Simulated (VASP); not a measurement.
Runs of VASP 6.6.1 on Mg2SO. Symmetry: P-4m2, No. 115, tetragonal system. The conventional cell has a = 3.675 Å, b = 3.675 Å, c = 4.884 Å, α = 90.00°, β = 90.00°, γ = 90.00°. O (site symmetry -4m2) has 4 Mg at 2.06 Å within 2.7 Å. Within 2.7 Å of Mg (site symmetry 2mm) lie 2 O at 2.06 Å and 2 S at 2.38 Å. Within 3.2 Å of S (site symmetry -4m2) lie 4 Mg at 2.38 Å. 

| k mesh | smearing | gap on the mesh (eV) | pressure (GPa) | largest force (eV/Å) |
| --- | --- | --- | --- | --- |
| 6 × 6 × 4 | gaussian 0.01 eV | 1.50 | -0.3 | 0.04 |
| 6 × 6 × 4 | tetrahedron | 1.50 | -0.3 | 0.04 |
| 6 × 6 × 4 | methfessel-paxton 0.05 eV | 1.50 | -0.3 | 0.04 |
| 6 × 6 × 4 | methfessel-paxton 0.2 eV | 1.50 | -0.3 | 0.04 |
| 2 × 2 × 2 | gaussian 0.01 eV | 1.36 | (a) | 0.07 |
| 6 × 6 × 4 | gaussian 0.5 eV | 1.50 | -0.3 | 0.04 |

Alike in all rows: task single point; level PBEsol; potentials or basis VASP PAW PBE potentials, release 64 (O, Mg, S); no spin polarisation; cell as given; cutoff (eV) 600.

Fill in the values left out.

(a) 1.2.

Caveats: some runs use coarse meshes; the PAW data sets were made with another functional, which shifts forces and pressure a little; so wide a smearing shifts energies and pressures (at least some runs).

A k mesh can miss the band edges.

Time and hardware: 6 timed runs behind this (PBEsol single point; inputs of 4 atoms) took 20 to 83 s of wall time each (median 43 s), on one MPI rank of Intel Xeon (Emerald Rapids) or Intel Xeon 8481C. Launch command: `mpirun -np 1 vasp_std > vasp.out`. The hosts were shared, so the times are rough.
